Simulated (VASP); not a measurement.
A run of VASP 6.6.1 is set up as follows.

Contents of POSCAR:

```
PtS2
1.0
    3.5432000000      0.0000000000      0.0000000000
   -1.7716000000      3.0685012107      0.0000000000
    0.0000000000      0.0000000000      5.0388000000
Pt S
1 2
Direct
    0.0000000000      0.0000000000      0.0000000000
    0.3333333333      0.6666666667      0.2270000000
    0.6666666667      0.3333333333      0.7730000000
```

File INCAR.step1:

```
SYSTEM = PtS2
ALGO     = Normal         ! electronic algorithm
EDIFF    = 1E-5           ! SCF threshold, eV
EDIFFG   = -0.005         ! ionic threshold
ENCUT    = 550            ! plane-wave cutoff, eV
GGA      = PE             ! functional
GGA_COMPAT= .False.      
IBRION   = 2              ! ionic algorithm
ISIF     = 3              ! what is computed and relaxed
ISMEAR   = 0              ! smearing method
LASPH    = .True.         ! aspherical terms in the spheres
LCHARG   = .False.        ! write CHGCAR
LREAL    = .False.        ! projectors in reciprocal space
LWAVE    = .True.         ! write WAVECAR
NELM     = 120            ! most SCF steps
NELMIN   = 4            
NSW      = 100            ! ionic steps
PREC     = Accurate       ! precision mode
SIGMA    = 0.1            ! smearing width, eV
```

The input INCAR.step2:

```
SYSTEM = PtS2
ALGO     = Normal         ! electronic algorithm
EDIFF    = 1E-7           ! SCF threshold, eV
EDIFFG   = -0.05          ! ionic threshold
ENCUT    = 550            ! plane-wave cutoff, eV
GGA_COMPAT= .False.      
IBRION   = 2              ! ionic algorithm
ISIF     = 3              ! what is computed and relaxed
ISMEAR   = 0              ! smearing method
ISTART   = 1            
LASPH    = .True.         ! aspherical terms in the spheres
LCHARG   = .False.        ! write CHGCAR
LMIXTAU  = .True.       
LREAL    = .False.        ! projectors in reciprocal space
LWAVE    = .False.        ! write WAVECAR
METAGGA  = R2SCAN         ! meta-GGA
NELM     = 120            ! most SCF steps
NELMIN   = 4            
NSW      = 100            ! ionic steps
PREC     = Accurate       ! precision mode
SIGMA    = 0.1            ! smearing width, eV
```

File KPOINTS:

```
k-points
0
Gamma
  6 6 4
  0 0 0
```

Potentials or basis: VASP PAW PBE potentials, release 64 (Pt, S).

The run is started by

```console
$ cat potpaw_PBE.64/Pt/POTCAR potpaw_PBE.64/S/POTCAR > POTCAR
$ cp INCAR.step1 INCAR
$ mpirun -np 1 vasp_std > vasp.out
$ cp INCAR.step2 INCAR
$ mpirun -np 1 vasp_std > vasp.out
```

(1) Predict the band gap on the k mesh.

(2) Predict the space group after relaxing (to 0.1 Å).

(3) Estimate the relaxed cell.

## Answers

(1) 1.51 eV (least direct gap 1.84 eV).

(2) P-3m1 (No. 164).

(3) a = 3.555 Å, b = 3.555 Å, c = 5.599 Å, α = 90.00°, β = 90.00°, γ = 120.00°.

Caveat: spin-orbit coupling is left out, which moves the levels of the heavy elements.

Cost: the r2SCAN cell relaxation behind this (3 atoms in its input) took 39 min of wall time on one MPI rank of Intel Xeon 8259CL. The host was shared with other jobs.
